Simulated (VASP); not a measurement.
Wanted: the native input for a VASP 6.6.1 run.

```yaml
Task: relaxation of cell and atoms
Functional: LDA
Potentials_or_basis: VASP PAW LDA potentials, release 64 (Hf_pv, Co)
Cutoff: 600 eV
k_mesh: 14 × 14 × 14
Occupations: gaussian, width 0.1 eV
Spin: collinear spin, ferromagnetic start
Starting_moments: "[0.0, 1.16] μB"
Dipole_correction: no
Further_INCAR_settings: ALGO = Normal; EDIFF = 1e-06; IBRION = 2; EDIFFG = -0.005; NSW = 70; ISIF = 3
```

The structure of HfCo lies in POSCAR:

```
HfCo
1.0
    3.1684888040      0.0000000000      0.0000000000
    0.0000000000      3.1684888040      0.0000000000
    0.0000000000      0.0000000000      3.1684888040
Hf Co
1 1
Direct
    0.5000000000      0.5000000000      0.5000000000
    0.0000000000      0.0000000000      0.0000000000
```

These files were run (other wordings do the same):

INCAR

```
PREC = Accurate ; ENCUT = 600
EDIFF = 1E-6 ; ISMEAR = 0
SIGMA = 0.1 ; LREAL = False
LASPH = True ; NELM = 150
ALGO = Normal ; ISIF = 3
LWAVE = False ; LCHARG = False
ISPIN = 2 ; MAGMOM = 0 1.16
LORBIT = 11 ; LMAXMIX = 4
GGA = CA ; IBRION = 2
NSW = 70 ; EDIFFG = -0.005
```

KPOINTS

```
regular mesh
0
Gamma
  14 14 14
```

Potentials or basis: VASP PAW LDA potentials, release 64 (Hf_pv, Co).

Run with:

```sh
$ cat potpaw_LDA.64/Hf_pv/POTCAR potpaw_LDA.64/Co/POTCAR > POTCAR
$ mpirun -np 1 vasp_std > vasp.out
```

It gave:

- Relaxed volume: 14.53 Å³/atom
- Relaxed cell: a = 3.074 Å, b = 3.074 Å, c = 3.074 Å, α = 90.00°, β = 90.00°, γ = 90.00°
- Space group after relaxing (to 0.1 Å): Pm-3m (No. 221)
- Energy gained by relaxing: 68.4 meV/atom
- Ionic steps: 8
- Pressure after relaxing: 0.0 GPa
- Net moment: 0.00 μB per cell
- Valence electrons inside the program's atomic spheres: Hf 8.66; Co 8.44

Caveat: the moments typed at the start vanished in this run.

Wall time 15 min on 1 thread of AMD EPYC (Zen 3) (shared host), peak memory 0.23 GiB.
